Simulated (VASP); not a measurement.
# LaSeCl in VASP: further runs

The runs below take LaSeCl through single point, with PBE+D3(BJ).

Program: VASP 6.6.1. These are calculated values, not measurements. Logs are shortened: lines on timing, memory, paths and dates and some standing lists are left out, and cuts for length are marked.

### 1 The cell of the first run

The cell holds a slab with vacuum, 3 atoms: a = 4.702 Å, b = 4.702 Å, c = 32.000 Å, α = 90.00°, β = 90.00°, γ = 120.00°.

### 2 Single point, PBE+D3(BJ) (biaxial strain +0.070, then relaxed in part)

INCAR

```
SYSTEM = LaSeCl
ALGO     = Normal         ! electronic algorithm
DIPOL    = 0.5 0.5 0.500
EDIFF    = 1E-6           ! SCF threshold, eV
ENCUT    = 400            ! plane-wave cutoff, eV
GGA      = PE             ! functional
GGA_COMPAT= .False.      
IDIPOL   = 3            
ISIF     = 2              ! what is computed and relaxed
ISMEAR   = 0              ! smearing method
IVDW     = 12             ! dispersion correction
LASPH    = .True.         ! aspherical terms in the spheres
LCHARG   = .False.        ! write CHGCAR
LDIPOL   = .True.       
LMAXMIX  = 6              ! l up to which the mixer works
LREAL    = .False.        ! projectors in reciprocal space
LWAVE    = .False.        ! write WAVECAR
NBANDS   = 19             ! bands
NELM     = 200            ! most SCF steps
NELMDL   = -8           
PREC     = Accurate       ! precision mode
SIGMA    = 0.02           ! smearing width, eV
```

KPOINTS

```
k-points
0
Gamma
  6 6 1
  0 0 0
```

POSCAR

```
LaSeCl
1.0
    4.7024719147      0.0000000000      0.0000000000
   -2.3512359574      4.0724601387      0.0000000000
    0.0000000000      0.0000000000     32.0000000000
La Se Cl
1 1 1
Direct
    0.0000000000      0.0000000000      0.5029880117
    0.3333333333      0.6666666667      0.5389685250
    0.6666666667      0.3333333333      0.4580434633
```

Potentials or basis: VASP PAW PBE potentials, release 64 (La, Se, Cl).

Run with:

```bash
cat potpaw_PBE.64/La/POTCAR potpaw_PBE.64/Se/POTCAR potpaw_PBE.64/Cl/POTCAR > POTCAR
mpirun -np 1 vasp_std > vasp.out
```

OUTCAR:

```text
SYSTEM = LaSeCl
   EDIFF = 1E-6
   ENCUT = 400
   GGA = PE
   ISIF = 2
   ISMEAR = 0
   IVDW = 12
   LASPH = .True.
   LREAL = .False.
   NELM = 200
   NELMDL = -8
   PREC = Accurate
 IVDW          = 12

 ion  position               nearest neighbor table
   1  0.000  0.000  0.503-   2 2.95   2 2.95   2 2.95   3 3.07   3 3.07   3 3.07
   2  0.333  0.667  0.539-   1 2.95   1 2.95   1 2.95
   3  0.667  0.333  0.458-   1 3.07   1 3.07   1 3.07

  LATTYP: Found a hexagonal cell.
 ALAT       =     4.7024719147
 C/A-ratio  =     6.8049316573

  Lattice vectors:

 A1 = (   4.7024719147,   0.0000000000,   0.0000000000)
 A2 = (  -2.3512359574,   4.0724601387,   0.0000000000)
 A3 = (   0.0000000000,   0.0000000000,  32.0000000000)

Analysis of symmetry for initial positions (statically):
=====================================================================
 Subroutine PRICEL returns:
 Original cell was already a primitive cell.

 Routine SETGRP: Setting up the symmetry group for a
 hexagonal supercell.

 Subroutine GETGRP returns: Found  6 space group operations
 (whereof  6 operations were pure point group operations)
 out of a pool of 24 trial point group operations.

The static configuration has the point symmetry C_3v.

Analysis of symmetry for dynamics (positions and initial velocities):
=====================================================================
 Subroutine PRICEL returns:
 Original cell was already a primitive cell.

 Routine SETGRP: Setting up the symmetry group for a
 hexagonal supercell.

 Subroutine GETGRP returns: Found  6 space group operations
 (whereof  6 operations were pure point group operations)
 out of a pool of 24 trial point group operations.

The dynamic configuration has the point symmetry C_3v.

 Subroutine INISYM returns: Found  6 space group operations
 (whereof  6 operations are pure point group operations),
 and found     1 'primitive' translations

----------------------------------------------------------------------------------------

                                     Primitive cell

  volume of cell :     612.8201

  direct lattice vectors                    reciprocal lattice vectors
     4.702471915  0.000000000  0.000000000     0.212654114  0.122775910  0.000000000
    -2.351235957  4.072460139  0.000000000     0.000000000  0.245551820  0.000000000
     0.000000000  0.000000000 32.000000000     0.000000000  0.000000000  0.031250000

  length of vectors
     4.702471915  4.702471915 32.000000000     0.245551820  0.245551820  0.031250000

  position of ions in fractional coordinates (direct lattice)
     0.000000000  0.000000000  0.502988012
     0.333333333  0.666666667  0.538968525
     0.666666667  0.333333333  0.458043463

  ion indices of the primitive-cell ions
   primitive index   ion index
                 1           1
                 2           2
                 3           3

----------------------------------------------------------------------------------------

 KPOINTS: k-points

Automatic generation of k-mesh.
 Grid dimensions read from file:
 generate k-points for:    6    6    1

 Generating k-lattice:

  Cartesian coordinates                     Fractional coordinates (reciprocal lattice)
     0.035442352  0.020462652  0.000000000     0.166666667  0.000000000  0.000000000
     0.000000000  0.040925303  0.000000000     0.000000000  0.166666667  0.000000000
     0.000000000  0.000000000  0.031250000     0.000000000  0.000000000  1.000000000

  Length of vectors
     0.040925303  0.040925303  0.031250000

  Shift w.r.t. Gamma in fractional coordinates (k-lattice)
     0.000000000  0.000000000  0.000000000

 Subroutine IBZKPT returns following result:
 ===========================================

 Found      7 irreducible k-points:

 Following reciprocal coordinates:
            Coordinates               Weight
  0.000000  0.000000  0.000000      1.000000
  0.166667  0.000000  0.000000      6.000000
  0.333333  0.000000  0.000000      6.000000
  0.500000  0.000000  0.000000      3.000000
  0.166667  0.166667  0.000000      6.000000
  0.333333  0.166667  0.000000     12.000000
  0.333333  0.333333  0.000000      2.000000
   k-points           NKPTS =      7   k-points in BZ     NKDIM =      7   number of bands    NBANDS=     19
   number of dos      NEDOS =    301   number of ions     NIONS =      3
   total plane-waves  NPLWV = 215040
   dimension x,y,z NGX =    32 NGY =   32 NGZ =  210
   dimension x,y,z NGXF=    64 NGYF=   64 NGZF=  420
   ions per type =               1   1   1
   NGX,Y,Z   is equivalent  to a cutoff of  11.31, 11.31, 10.91 a.u.
   NGXF,Y,Z  is equivalent  to a cutoff of  22.63, 22.63, 21.82 a.u.
 SYSTEM =  LaSeCl
   PREC   = accura    normal or accurate (medium, high low for compatibility)
   ISTART =      0    job   : 0-new  1-cont  2-samecut
   ICHARG =      2    charge: 1-file 2-atom 10-const
   ISPIN  =      1    spin polarized calculation?
[... 36 lines left out ...]
 non-spin polarized calculation
 Gauss-broadening in eV      SIGMA  =   0.02
  energy-cutoff  :      400.00
  volume of cell :      612.82
 maximum number of plane-waves:     11175
 NGX is ok and might be reduce to    32
   NGX = 15   NGY = 15   NGZ =105

 dipolmoment           0.000000      0.000000     -0.000005 electrons x Angstroem

 number of electron      23.9999999 magnetization

 dipolmoment           0.000000      0.000000      0.085433 electrons x Angstroem

 Free energy of the ion-electron system (eV)
  ---------------------------------------------------
  ext. energy  EPLUGINS =         0.00000000
  ---------------------------------------------------
  free energy    TOTEN  =       -16.31220409 eV

  energy without entropy =      -16.31220409  energy(sigma->0) =      -16.31220409

 E-fermi :  -4.6754     XC(G=0):  -1.6878

 val. band max:       -4.8286793316   @ k =   0.3333   0.1667   0.0000
 cond. band min:      -1.8206671538   @ k =   0.1667   0.1667   0.0000
 fundamental gap:      3.0080121779
 Fermi energy:        -4.6753528983

 k-point     1 :       0.0000    0.0000    0.0000
  band No.  band energies     occupation
      1     -36.5439      2.00000
      2     -20.4960      2.00000
      3     -20.1409      2.00000
      4     -20.1409      2.00000
      5     -18.8506      2.00000
      6     -15.0504      2.00000
[... 11 lines left out ...]
     18      -1.5283      0.00000
     19      -1.4432      0.00000

 k-point     2 :       0.1667    0.0000    0.0000
  band No.  band energies     occupation
      1     -36.5412      2.00000
      2     -20.4698      2.00000
      3     -20.2705      2.00000
      4     -20.1532      2.00000
      5     -18.7860      2.00000
      6     -15.0057      2.00000
[... 11 lines left out ...]
     18      -1.5225      0.00000
     19      -1.4811      0.00000

 k-point     3 :       0.3333    0.0000    0.0000
  band No.  band energies     occupation
      1     -36.5358      2.00000
      2     -20.5455      2.00000
      3     -20.3447      2.00000
      4     -20.1776      2.00000
      5     -18.7267      2.00000
      6     -14.8941      2.00000
[... 11 lines left out ...]
     18      -1.5563      0.00000
     19      -1.5173      0.00000

 k-point     4 :       0.5000    0.0000    0.0000
  band No.  band energies     occupation
      1     -36.5330      2.00000
      2     -20.6348      2.00000
      3     -20.3107      2.00000
      4     -20.1897      2.00000
      5     -18.7223      2.00000
      6     -14.8278      2.00000
[... 11 lines left out ...]
     18      -1.5800      0.00000
     19      -1.5117      0.00000

 k-point     5 :       0.1667    0.1667    0.0000
  band No.  band energies     occupation
      1     -36.5371      2.00000
      2     -20.4779      2.00000
      3     -20.3651      2.00000
      4     -20.1938      2.00000
      5     -18.7261      2.00000
      6     -14.9263      2.00000
[... 11 lines left out ...]
     18      -1.6118      0.00000
     19      -1.4614      0.00000

 k-point     6 :       0.3333    0.1667    0.0000
  band No.  band energies     occupation
      1     -36.5330      2.00000
      2     -20.5726      2.00000
      3     -20.3275      2.00000
      4     -20.2600      2.00000
      5     -18.6923      2.00000
      6     -14.8342      2.00000
[... 11 lines left out ...]
     18      -1.6256      0.00000
     19      -1.4870      0.00000

 k-point     7 :       0.3333    0.3333    0.0000
  band No.  band energies     occupation
      1     -36.5317      2.00000
      2     -20.5101      2.00000
      3     -20.4003      2.00000
      4     -20.3073      2.00000
      5     -18.6613      2.00000
      6     -14.8065      2.00000
[... 11 lines left out ...]
     18      -1.6308      0.00000
     19      -1.5325      0.00000

------------------------ aborting loop because EDIFF is reached ----------------------------------------

 vacuum level on the upper side and lower side of the slab       (xc-potential included)         0.296        -0.499

 Edisp (eV)   -0.47161

 E8    (eV) :    -0.2306

  FORCE on cell =-STRESS in cart. coord.  units (eV):
  Direction    XX          YY          ZZ          XY          YZ          ZX
  --------------------------------------------------------------------------------------
  -------------------------------------------------------------------------------------
  Total      -2.85933    -2.85933    -0.03195     0.00000     0.00000     0.00000
  in kB      -7.47552    -7.47552    -0.08352     0.00000     0.00000     0.00000
  external pressure =       -5.01 kB  Pullay stress =        0.00 kB

 VOLUME and BASIS-vectors are now :
 -----------------------------------------------------------------------------
  energy-cutoff  :      400.00
  volume of cell :      612.82
      direct lattice vectors                 reciprocal lattice vectors
     4.702471915  0.000000000  0.000000000     0.212654114  0.122775910  0.000000000
    -2.351235957  4.072460139  0.000000000     0.000000000  0.245551820  0.000000000
     0.000000000  0.000000000 32.000000000     0.000000000  0.000000000  0.031250000

 POSITION                                       TOTAL-FORCE (eV/Angst)
 -----------------------------------------------------------------------------------
      0.00000      0.00000     16.09562         0.000000     -0.000000      0.001876
     -0.00000      2.71497     17.24699         0.000000     -0.000000     -0.003009
      2.35124      1.35749     14.65739        -0.000000      0.000000      0.001133
 -----------------------------------------------------------------------------------
    total drift:                                0.000000     -0.000000      0.003617

  FREE ENERGIE OF THE ION-ELECTRON SYSTEM (eV)
  ---------------------------------------------------
  free  energy   TOTEN  =       -16.7838164213 eV

  energy  without entropy=      -16.7838164213  energy(sigma->0) =      -16.78381642

 vacuum level on the upper side and lower side of the slab         1.821         1.014
```

Run time: 3 min. Hardware: 1 thread of Intel Xeon 8481C, shared host; peak memory 0.55 GiB.

Results:

```
Free energy                : -16.7838 eV
Largest force              : 0.003 eV/Å
Band gap on the k mesh     : 3.01 eV (least direct gap 3.02 eV)
Dispersion energy per atom : -0.157 eV
```

Forces in eV/Å, atoms in the order of the input:
```
La   0.000  0.000  0.002
Se   0.000  0.000 -0.003
Cl   0.000  0.000  0.001
```

Caveat: the cell differs from its parent crystal (biaxial strain +0.070, then relaxed in part); spin-orbit coupling is left out, which moves the levels of the heavy elements.

### 3 Single point, PBE+D3(BJ)

This run uses another cell than the first one.

INCAR

```
SYSTEM = LaSeCl
ALGO = Normal ; DIPOL = 0.5 0.5 0.500
EDIFF = 1E-6 ; ENCUT = 400
GGA = PE ; GGA_COMPAT = .False.
IDIPOL = 3 ; ISIF = 2
ISMEAR = 0 ; IVDW = 12
LASPH = .True. ; LCHARG = .False.
LDIPOL = .True. ; LMAXMIX = 6
LREAL = .False. ; LWAVE = .False.
NBANDS = 19 ; NELM = 200
NELMDL = -8 ; PREC = Accurate
SIGMA = 0.1
```

KPOINTS is that of step 2.

POSCAR

```
LaSeCl
1.0
    4.2878950400      0.0000000000      0.0000000000
   -2.1439475200      3.7134260334      0.0000000000
    0.0000000000      0.0000000000     32.0000000000
La Se Cl
1 1 1
Direct
    0.0000000000      0.0000000000      0.5000000000
    0.3333333333      0.6666666667      0.5545592859
    0.6666666667      0.3333333333      0.4454407141
```

Potentials or basis: VASP PAW PBE potentials, release 64 (La, Se, Cl).

Run with:

```bash
cat potpaw_PBE.64/La/POTCAR potpaw_PBE.64/Se/POTCAR potpaw_PBE.64/Cl/POTCAR > POTCAR
mpirun -np 1 vasp_std > vasp.out
```

Wall time 1.9 min (1 thread of Intel Xeon 8481C, shared host); peak memory 0.45 GiB.

It converged, with:

```
Free energy                : -16.6677 eV
Largest force              : 1.713 eV/Å
Band gap on the k mesh     : 2.22 eV (least direct gap 2.28 eV)
Dispersion energy per atom : -0.176 eV
```

Forces on the atoms (eV/Å):
```
La   0.000  0.000  1.300
Se   0.000  0.000 -1.713
Cl   0.000  0.000  0.413
```

Levels at points of the mesh, in eV from the valence-band top:
| k point | band 10 | band 11 | band 12 | band 13 | band 14 | band 15 |
| --- | --- | --- | --- | --- | --- | --- |
| (0.00, 0.00, 0.00) | -0.77 | 0.00 | 0.00 | 2.68 | 2.83 | 2.83 |
| (0.50, 0.00, 0.00) | -0.96 | -0.36 | -0.07 | 2.22 | 2.74 | 2.75 |

Caveat: spin-orbit coupling is left out, which moves the levels of the heavy elements.

### 4 Single point, PBE+D3(BJ) (biaxial strain -0.040, then relaxed in part)

INCAR

```
ALGO     = Normal         # electronic algorithm
DIPOL    = 0.5 0.5 0.500
EDIFF    = 1E-6           # SCF threshold, eV
ENCUT    = 400            # plane-wave cutoff, eV
GGA      = PE             # functional
GGA_COMPAT= F            
IDIPOL   = 3            
ISIF     = 2              # what is computed and relaxed
ISMEAR   = 0              # smearing method
IVDW     = 12             # dispersion correction
LASPH    = T              # aspherical terms in the spheres
LCHARG   = F              # write CHGCAR
LDIPOL   = T            
LMAXMIX  = 6              # l up to which the mixer works
LREAL    = F              # projectors in reciprocal space
LWAVE    = F              # write WAVECAR
NBANDS   = 19             # bands
NELM     = 200            # most SCF steps
NELMDL   = -8           
PREC     = Accurate       # precision mode
SIGMA    = 0.02           # smearing width, eV
```

KPOINTS

```
k-points
0
Gamma
  6 6 1
```

POSCAR

```
LaSeCl
1.0
    4.2190402226      0.0000000000      0.0000000000
   -2.1095201113      3.6537960123      0.0000000000
    0.0000000000      0.0000000000     32.0000000000
La Se Cl
1 1 1
Direct
    0.0000000000      0.0000000000      0.5020051968
    0.3333333333      0.6666666667      0.5485887098
    0.6666666667      0.3333333333      0.4494060934
```

Run with:

```bash
cat potpaw_PBE.64/La/POTCAR potpaw_PBE.64/Se/POTCAR potpaw_PBE.64/Cl/POTCAR > POTCAR
mpirun -np 1 vasp_std > vasp.out
```

Wall time 93 s (1 thread of Intel Xeon 8481C, shared host); peak memory 0.46 GiB.

It converged, with:

* Free energy: -16.9097 eV
* Largest force: 0.009 eV/Å
* Band gap on the k mesh: 3.06 eV
* Dispersion energy per atom: -0.189 eV

Forces in eV/Å, atoms in the order of the input:
```
La   0.000  0.000 -0.009
Se   0.000  0.000  0.005
Cl   0.000  0.000  0.004
```

Levels at points of the mesh, in eV from the valence-band top:
```csv
k point,band 9,band 10,band 11,band 12,band 13,band 14,band 15,band 16
"(0.00, 0.00, 0.00)",-2.75,-0.60,-0.10,-0.10,3.59,3.76,3.76,3.90
"(0.50, 0.00, 0.00)",-2.69,-0.77,-0.06,0.00,3.06,3.65,3.67,3.81
```

Caveat: the cell differs from its parent crystal (biaxial strain -0.040, then relaxed in part); spin-orbit coupling is left out, which moves the levels of the heavy elements.

### 5 Single point, PBE+D3(BJ)

This run uses another cell than the first one.

INCAR

```
PREC = Accurate
ENCUT = 400
EDIFF = 1E-6
ISMEAR = 0
SIGMA = 0.02
LREAL = F
LASPH = T
NELM = 200
ALGO = Normal
ISIF = 2
LWAVE = F
LCHARG = T
LDIPOL = T
IDIPOL = 3
DIPOL = 0.5 0.5 0.500
GGA = PE
IVDW = 12
LELF = T
LVHAR = T
LVACPOTAV = T
NBANDS = 19
GGA_COMPAT = F
LMAXMIX = 6
NELMDL = -8
```

KPOINTS

```
Automatic mesh
0
Gamma
  6 6 1
```

POSCAR

```
LaSeCl
1.0
    4.3948335652      0.0000000000      0.0000000000
   -2.1974167826      3.8060375128      0.0000000000
    0.0000000000      0.0000000000     32.0000000000
La Se Cl
1 1 1
Direct
    0.0000000000      0.0000000000      0.5022443612
    0.3333333333      0.6666666667      0.5451382751
    0.6666666667      0.3333333333      0.4526173637
```

Run with:

```bash
cat potpaw_PBE.64/La/POTCAR potpaw_PBE.64/Se/POTCAR potpaw_PBE.64/Cl/POTCAR > POTCAR
mpirun -np 1 vasp_std > vasp.out
```

Wall time 2.6 min (1 thread of Intel Xeon 8481C, shared host); peak memory 0.5 GiB.

Results (log left out):

- Free energy: -16.9782 eV
- Largest force: 0.003 eV/Å
- Band gap on the k mesh: 3.22 eV (least direct gap 3.25 eV)
- Dispersion energy per atom: -0.176 eV

Forces on the atoms (eV/Å):
```
La   0.000  0.000 -0.003
Se   0.000  0.000 -0.001
Cl   0.000  0.000  0.003
```

Levels at points of the mesh, in eV from the valence-band top:
| k point | band 10 | band 11 | band 12 | band 13 | band 14 | band 15 |
| --- | --- | --- | --- | --- | --- | --- |
| (0.00, 0.00, 0.00) | -0.44 | -0.24 | -0.24 | 3.48 | 3.60 | 3.60 |
| (0.50, 0.00, 0.00) | -0.67 | -0.12 | 0.00 | 3.28 | 3.50 | 3.51 |

Caveat: spin-orbit coupling is left out, which moves the levels of the heavy elements.

### 6 Overview

| cell | smearing | gap on the mesh (eV) | largest force (eV/Å) |
| --- | --- | --- | --- |
| a = 4.702, b = 4.702, c = 32.000 Å, angles 90.0, 90.0, 120.0°, 3 atoms, atomic positions A | gaussian 0.02 eV | 3.01 | - |
| a = 4.288, b = 4.288, c = 32.000 Å, angles 90.0, 90.0, 120.0°, 3 atoms, atomic positions B | gaussian 0.1 eV | 2.22 | 1.71 |
| a = 4.219, b = 4.219, c = 32.000 Å, angles 90.0, 90.0, 120.0°, 3 atoms, atomic positions C | gaussian 0.02 eV | 3.06 | 0.01 |
| a = 4.395, b = 4.395, c = 32.000 Å, angles 90.0, 90.0, 120.0°, 3 atoms, atomic positions D | gaussian 0.02 eV | 3.22 | - |

Alike in all rows: task single point; level PBE+D3(BJ); potentials or basis VASP PAW PBE potentials, release 64 (La, Se, Cl); no spin polarisation; k mesh 6 × 6 × 1; cutoff (eV) 400.

Caveats: spin-orbit coupling is left out, which moves the levels of the heavy elements.

Absolute energies hang on the potentials; compare differences alone.
